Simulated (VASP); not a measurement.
**TiAg (an interface model): single point with PBEsol**

The system is TiAg (an interface model).

```
Ti Ag
1.0
     2.89807    0.00000    0.00000
    -1.44904    2.50980    0.00000
     0.00000    0.00000   28.28404
Ti Ag
4 4
Cartesian
  0.0000 1.6732 6.0000
  1.4490 0.8366 8.1298
  0.0000 1.6732 10.5230
  1.4490 0.8366 12.7387
  0.0000 1.6732 15.0651
  -1.4490 2.5098 17.4155
  1.4490 0.8366 19.7358
  0.0000 1.6732 22.0433
```

```yaml
Program: VASP 6.6.1
Task: single point
Functional: PBEsol
Potentials_or_basis: VASP PAW PBE potentials, release 64 (Ti_sv, Ag)
Cutoff: 400 eV
k_mesh: 15 × 15 × 1
Occupations: methfessel-paxton, width 0.1 eV
Spin: no spin polarisation
```

```yaml
Largest_force: 0.014 eV/Å
Band_gap_on_the_k_mesh: zero (bands 46 and 47 overlap by 0.89 eV)
```

Forces in eV/Å, atoms in the order of the input:
```
Ti   0.000  0.000 -0.007
Ti   0.000  0.000  0.014
Ti   0.000  0.000 -0.010
Ti   0.000  0.000  0.007
Ag   0.000  0.000  0.001
Ag   0.000  0.000 -0.001
Ag   0.000  0.000  0.003
Ag   0.000  0.000 -0.007
```

Levels at points of the mesh, in eV from the Fermi level:
| k point | band 43 | band 44 | band 45 | band 46 | band 47 | band 48 | band 49 | band 50 |
| --- | --- | --- | --- | --- | --- | --- | --- | --- |
| (0.00, 0.00, 0.00) | -2.83 | -1.24 | -0.28 | -0.05 | 0.39 | 0.63 | 0.63 | 0.64 |

Wall time 18 min on 1 thread of Intel Xeon 8481C (shared host), peak memory 0.35 GiB.

Caveat: the PAW data sets were made with another functional, which shifts forces and pressure a little.
